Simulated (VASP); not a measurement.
# ZrGeW4 (F-43m) in VASP: relaxation of cell and atoms with r2SCAN

Aim: the relaxation of cell and atoms of ZrGeW4 with r2SCAN.

Program: VASP 6.6.1. These are calculated values, not measurements. Logs are shortened: lines on timing, memory, paths and dates and some standing lists are left out, and cuts for length are marked.

## Step 1: The cell of the first run

The structure is cubic, space group F-43m (No. 216). The conventional cell has a = 7.138 Å, b = 7.138 Å, c = 7.138 Å, α = 90.00°, β = 90.00°, γ = 90.00°. Zr (site symmetry -43m) has 12 W at 2.96 Å and 4 Ge at 3.09 Å within 3.9 Å. Within 3.3 Å of W (site symmetry 3m) lie 6 W at 2.52 Å and 3 Ge at 2.96 Å and 3 Zr at 2.96 Å. Within 3.9 Å of Ge (site symmetry -43m) lie 12 W at 2.96 Å and 4 Zr at 3.09 Å.

## Step 2: Relaxation of cell and atoms, r2SCAN

POSCAR reads:

```
ZrGeW4
1.0
    0.0000000000      3.5689420500      3.5689420500
    3.5689420500      0.0000000000      3.5689420500
    3.5689420500      3.5689420500      0.0000000000
Zr W Ge
1 4 1
Direct
    0.0000000000      0.0000000000      0.0000000000
    0.6250000000      0.6250000000      0.6250000000
    0.1250000000      0.6250000000      0.6250000000
    0.6250000000      0.6250000000      0.1250000000
    0.6250000000      0.1250000000      0.6250000000
    0.2500000000      0.2500000000      0.2500000000
```

INCAR.step1 reads:

```
SYSTEM = ZrGeW4
PREC = Accurate ; ENCUT = 600
ISMEAR = -1 ; SIGMA = 0.0337
LREAL = .False. ; LASPH = .True.
NELM = 100 ; GGA = PE
ALGO = Normal ; EDIFF = 1E-4
LWAVE = .True. ; LCHARG = .False.
```

INCAR.step2 reads:

```
SYSTEM = ZrGeW4
PREC = Accurate ; ENCUT = 600
EDIFF = 1E-6 ; ISMEAR = -1
SIGMA = 0.0337 ; LREAL = .False.
LASPH = .True. ; NELM = 100
ALGO = Normal ; ISIF = 3
LWAVE = .False. ; LCHARG = .False.
METAGGA = R2SCAN ; LMIXTAU = .True.
IBRION = 2 ; NSW = 60
EDIFFG = -0.03 ; ISTART = 1
```

KPOINTS reads:

```
regular mesh
0
Gamma
  8 8 8
  0 0 0
```

Potentials or basis: VASP PAW PBE potentials, release 64 (Zr_sv, W_sv, Ge_d).

Run with:

```bash
cat potpaw_PBE.64/Zr_sv/POTCAR potpaw_PBE.64/W_sv/POTCAR potpaw_PBE.64/Ge_d/POTCAR > POTCAR
cp INCAR.step1 INCAR
mpirun -np 1 vasp_std > vasp.out
cp INCAR.step2 INCAR
mpirun -np 1 vasp_std > vasp.out
```

OUTCAR:

```text
SYSTEM = ZrGeW4
   PREC = Accurate
   ENCUT = 600
   EDIFF = 1E-6
   ISMEAR = -1
   LREAL = .False.
   LASPH = .True.
   NELM = 100
   ISIF = 3
   METAGGA = R2SCAN
   IBRION = 2
   NSW = 60
   EDIFFG = -0.03
   ISTART = 1

 ion  position               nearest neighbor table
   1  0.000  0.000  0.000-   2 2.96   4 2.96   5 2.96   2 2.96   3 2.96   4 2.96   2 2.96   3 2.96
                             5 2.96   3 2.96   4 2.96   5 2.96   6 3.09   6 3.09   6 3.09   6 3.09
   2  0.625  0.625  0.625-   3 2.52   4 2.52   5 2.52   4 2.52   5 2.52   3 2.52   1 2.96   6 2.96
                             1 2.96   6 2.96   1 2.96   6 2.96
   3  0.125  0.625  0.625-   2 2.52   4 2.52   5 2.52   2 2.52   4 2.52   5 2.52   6 2.96   1 2.96
                             1 2.96   6 2.96   6 2.96   1 2.96
   4  0.625  0.625  0.125-   2 2.52   2 2.52   3 2.52   5 2.52   5 2.52   3 2.52   1 2.96   6 2.96
                             1 2.96   6 2.96   1 2.96   6 2.96
   5  0.625  0.125  0.625-   2 2.52   4 2.52   2 2.52   3 2.52   4 2.52   3 2.52   6 2.96   1 2.96
                             6 2.96   6 2.96   1 2.96   1 2.96
   6  0.250  0.250  0.250-   3 2.96   4 2.96   5 2.96   2 2.96   3 2.96   5 2.96   2 2.96   3 2.96
                             4 2.96   2 2.96   4 2.96   5 2.96   1 3.09   1 3.09   1 3.09   1 3.09

  LATTYP: Found a face centered cubic cell.
 ALAT       =     7.1378841000

  Lattice vectors:

 A1 = (   0.0000000000,   3.5689420500,   3.5689420500)
 A2 = (   3.5689420500,   0.0000000000,   3.5689420500)
 A3 = (   3.5689420500,   3.5689420500,   0.0000000000)

Analysis of symmetry for initial positions (statically):
=====================================================================
 Subroutine PRICEL returns:
 Original cell was already a primitive cell.

 Routine SETGRP: Setting up the symmetry group for a
 face centered cubic supercell.

 Subroutine GETGRP returns: Found 24 space group operations
 (whereof 24 operations were pure point group operations)
 out of a pool of 48 trial point group operations.

The static configuration has the point symmetry T_d .

Analysis of symmetry for dynamics (positions and initial velocities):
=====================================================================
 Subroutine PRICEL returns:
 Original cell was already a primitive cell.

 Routine SETGRP: Setting up the symmetry group for a
 face centered cubic supercell.

 Subroutine GETGRP returns: Found 24 space group operations
 (whereof 24 operations were pure point group operations)
 out of a pool of 48 trial point group operations.

The dynamic configuration has the point symmetry T_d .

 Subroutine INISYM returns: Found 24 space group operations
 (whereof 24 operations are pure point group operations),
 and found     1 'primitive' translations

----------------------------------------------------------------------------------------

                                     Primitive cell

  volume of cell :      90.9177

  direct lattice vectors                    reciprocal lattice vectors
     0.000000000  3.568942050  3.568942050    -0.140097540  0.140097540  0.140097540
     3.568942050  0.000000000  3.568942050     0.140097540 -0.140097540  0.140097540
     3.568942050  3.568942050  0.000000000     0.140097540  0.140097540 -0.140097540

  length of vectors
     5.047246250  5.047246250  5.047246250     0.242656057  0.242656057  0.242656057

  position of ions in fractional coordinates (direct lattice)
     0.000000000  0.000000000  0.000000000
     0.625000000  0.625000000  0.625000000
     0.125000000  0.625000000  0.625000000
     0.625000000  0.625000000  0.125000000
     0.625000000  0.125000000  0.625000000
     0.250000000  0.250000000  0.250000000

  ion indices of the primitive-cell ions
   primitive index   ion index
                 1           1
                 2           2
                 3           3
                 4           4
                 5           5
                 6           6

----------------------------------------------------------------------------------------

 KPOINTS: regular mesh

Automatic generation of k-mesh.
 Grid dimensions read from file:
 generate k-points for:    8    8    8

 Generating k-lattice:

  Cartesian coordinates                     Fractional coordinates (reciprocal lattice)
    -0.017512192  0.017512192  0.017512192     0.125000000  0.000000000  0.000000000
     0.017512192 -0.017512192  0.017512192     0.000000000  0.125000000  0.000000000
     0.017512192  0.017512192 -0.017512192     0.000000000  0.000000000  0.125000000

  Length of vectors
     0.030332007  0.030332007  0.030332007

  Shift w.r.t. Gamma in fractional coordinates (k-lattice)
     0.000000000  0.000000000  0.000000000

 Subroutine IBZKPT returns following result:
 ===========================================

 Found     29 irreducible k-points:

 Following reciprocal coordinates:
            Coordinates               Weight
  0.000000  0.000000  0.000000      1.000000
  0.125000  0.000000  0.000000      8.000000
  0.250000  0.000000  0.000000      8.000000
  0.375000  0.000000  0.000000      8.000000
  0.500000  0.000000  0.000000      4.000000
  0.125000  0.125000  0.000000      6.000000
[... 16 lines left out ...]
  0.500000  0.250000  0.125000     48.000000
 -0.375000  0.250000  0.125000     24.000000
 [... further k-points ...]
   k-points           NKPTS =     29   k-points in BZ     NKDIM =     29   number of bands    NBANDS=     49
   number of dos      NEDOS =    301   number of ions     NIONS =      6
   total plane-waves  NPLWV =  64000
   dimension x,y,z NGX =    40 NGY =   40 NGZ =   40
   dimension x,y,z NGXF=    80 NGYF=   80 NGZF=   80
   ions per type =               1   4   1
   NGX,Y,Z   is equivalent  to a cutoff of  13.18, 13.18, 13.18 a.u.
   NGXF,Y,Z  is equivalent  to a cutoff of  26.35, 26.35, 26.35 a.u.
 SYSTEM =  ZrGeW4
   PREC   = accura    normal or accurate (medium, high low for compatibility)
   ISTART =      1    job   : 0-new  1-cont  2-samecut
   ICHARG =      0    charge: 1-file 2-atom 10-const
   ISPIN  =      1    spin polarized calculation?
   LNONCOLLINEAR =      F non collinear calculations
   LSORBIT =      F    spin-orbit coupling
   LASPH  =      T    aspherical Exc in radial PAW
   ENCUT  =  600.0 eV  44.10 Ry    6.64 a.u.  10.08 10.08 10.08*2*pi/ulx,y,z
   NELM   =    100;   NELMIN=  2; NELMDL=  0     # of ELM steps
   EDIFF  = 0.1E-05   stopping-criterion for ELM
   LREAL  =      F    real-space projection
   EDIFFG = -.3E-01   stopping-criterion for IOM
   NSW    =     60    number of steps for IOM
   IBRION =      2    ionic relax: 0-MD 1-quasi-New 2-CG
   NFREE  =      1    steps in history (QN), initial steepest desc. (CG)
   ISIF   =      3    stress and relaxation
   ISYM   =      2    0-nonsym 1-usesym 2-fastsym
   POTIM  = 0.5000    time-step for ionic-motion
   TEBEG  =    0.0;   TEEND  =   0.0 temperature during run
   PSTRESS=    0.0 pullay stress
   NELECT =      82.0000    total number of electrons
   NUPDOWN=      -1.0000    fix difference up-down
   EMIN   =  10.00;   EMAX   =-10.00  energy-range for DOS
   EFERMI =   0.00;   METHOD = LEGACY
   ISMEAR =    -1;   SIGMA  =   0.03  broadening in eV -4-tet -1-fermi 0-gaus
   EFERMI_NEDOS =   21; number of points for ismear=-14 and -15
   IALGO  =     38    algorithm
   IMIX   =      4    mixing-type and parameters
     AMIX     =   0.40;   BMIX     =  1.00
     AMIX_MAG =   1.60;   BMIX_MAG =  1.00
  volume/ion in A,a.u.               =      15.15       102.26
  Fermi-wavevector in a.u.,A,eV,Ry     =   1.581721  2.989020 34.039629  2.501842
  Thomas-Fermi vector in A             =   2.681754
   LORBIT       =      0    0 simple, 1 ext, 2 COOP (PROOUT), +10 PAW based schemes
   METAGGA = R2SCAN    functional components
   LHFCALC =     F    Hartree Fock is set to
   AEXX    =    0.0000 exact exchange contribution
   IVDW    =     0    specifies the selected vdW correction
   LEPSILON=     F    determine dielectric tensor
   LRPA    =     F    only Hartree local field effects (RPA)
 conjugate gradient relaxation of ions
 non-spin polarized calculation
  energy-cutoff  :      600.00
  volume of cell :       90.92
 maximum number of plane-waves:      3071
   NGX = 21   NGY = 21   NGZ = 21

--------------------------------------- Ionic step        1  -------------------------------------------

 number of electron      82.0000011 magnetization

 Free energy of the ion-electron system (eV)
  ---------------------------------------------------
  ext. energy  EPLUGINS =         0.00000000
  ---------------------------------------------------
  free energy    TOTEN  =      -237.99487464 eV

  energy without entropy =     -237.98022627  energy(sigma->0) =     -237.98755045

 E-fermi :  11.8216     XC(G=0): -14.7629

 val. band max:       11.8197117382   @ k =   0.3750   0.2500   0.0000
 cond. band min:      11.8434959548   @ k =  -0.3750   0.3750   0.1250
 fundamental gap:      0.0237842166
 Fermi energy:        11.8215553108

 k-point     1 :       0.0000    0.0000    0.0000
  band No.  band energies     occupation
      1     -63.7797      2.00000
      2     -63.4168      2.00000
      3     -63.4168      2.00000
      4     -63.4168      2.00000
      5     -37.6822      2.00000
      6     -29.4162      2.00000
[... 1352 lines left out ...]
  FREE ENERGIE OF THE ION-ELECTRON SYSTEM (eV)
  ---------------------------------------------------
  free  energy   TOTEN  =      -239.9590687388 eV

  energy  without entropy=     -239.9485037387  energy(sigma->0) =     -239.95378624

[... ionic steps 4 to 7 ...]

--------------------------------------- Ionic step        8  -------------------------------------------

 number of electron      82.0000006 magnetization

------------------------ aborting loop because EDIFF is reached ----------------------------------------

  FORCE on cell =-STRESS in cart. coord.  units (eV):
  Direction    XX          YY          ZZ          XY          YZ          ZX
  --------------------------------------------------------------------------------------
  -------------------------------------------------------------------------------------
  Total        0.4332161      0.4332161      0.4332161      0.0000000      0.0000000      0.0000000
  in kB        6.5224568      6.5224568      6.5224568      0.0000000      0.0000000      0.0000000
  external PRESSURE =       6.5224568 kB  Pullay stress =       0.0000000 kB
[... 65 lines left out ...]
  energy  without entropy=     -239.9818605498  energy(sigma->0) =     -239.98760879

--------------------------------------- Ionic step       10  -------------------------------------------

 number of electron      82.0000005 magnetization

 Free energy of the ion-electron system (eV)
  ---------------------------------------------------
  ext. energy  EPLUGINS =         0.00000000
  ---------------------------------------------------
  free energy    TOTEN  =      -239.99348887 eV

  energy without entropy =     -239.98203903  energy(sigma->0) =     -239.98776395

 E-fermi :   9.5163     XC(G=0): -13.7689

 val. band max:        9.5144643577   @ k =   0.3750   0.2500   0.1250
 cond. band min:       9.5327244348   @ k =   0.5000   0.3750   0.0000
 fundamental gap:      0.0182600770
 Fermi energy:         9.5163013594

 k-point     1 :       0.0000    0.0000    0.0000
  band No.  band energies     occupation
      1     -66.1040      2.00000
      2     -65.9141      2.00000
      3     -65.9141      2.00000
      4     -65.9141      2.00000
      5     -40.4838      2.00000
      6     -30.8341      2.00000
[... 1272 lines left out ...]
  FREE ENERGIE OF THE ION-ELECTRON SYSTEM (eV)
  ---------------------------------------------------
  free  energy   TOTEN  =      -239.9934888745 eV

  energy  without entropy=     -239.9820390325  energy(sigma->0) =     -239.98776395

 reached required accuracy - stopping structural energy minimisation
```

Run time: 2.3 h. Hardware: 1 thread of Oxide Virtual Turin-like, shared host; peak memory 0.35 GiB.

What came out:

| Item | Value |
| --- | --- |
| Free energy | -239.9935 eV |
| Relaxed volume | 17.79 Å³/atom |
| Relaxed cell | a = 5.325 Å, b = 5.325 Å, c = 5.325 Å, α = 60.00°, β = 60.00°, γ = 60.00° |
| Space group after relaxing (to 0.1 Å) | F-43m (No. 216) |
| Pressure after relaxing | 0.0 GPa |
| Band gap on the k mesh | zero (bands 41 and 42 overlap by 0.72 eV) |

Final structure:
```
CELL_PARAMETERS angstrom
0.00000 3.76507 3.76507
3.76507 0.00000 3.76507
3.76507 3.76507 0.00000
ATOMIC_POSITIONS crystal
Zr 0.00000 0.00000 0.00000
W 0.62448 0.62448 0.62448
W 0.12656 0.62448 0.62448
W 0.62448 0.62448 0.12656
W 0.62448 0.12656 0.62448
Ge 0.25000 0.25000 0.25000
```

Levels at points of the mesh, in eV from the Fermi level:
| k point | band 38 | band 39 | band 40 | band 41 | band 42 | band 43 | band 44 | band 45 |
| --- | --- | --- | --- | --- | --- | --- | --- | --- |
| (0.00, 0.00, 0.00) | -0.40 | -0.40 | 0.21 | 0.21 | 2.19 | 2.19 | 2.19 | 2.60 |
| (0.50, 0.00, 0.00) | -1.47 | -1.47 | -0.96 | -0.96 | 0.43 | 1.85 | 1.85 | 2.17 |
| (0.50, 0.50, 0.00) | -1.56 | -0.88 | -0.88 | -0.50 | -0.50 | -0.38 | 0.99 | 2.06 |

Caveat: the volume moved by over 15 % at a fixed basis, so the end points are rough; the PAW data sets were made with another functional, which shifts forces and pressure a little; spin-orbit coupling is left out, which moves the levels of the heavy elements.
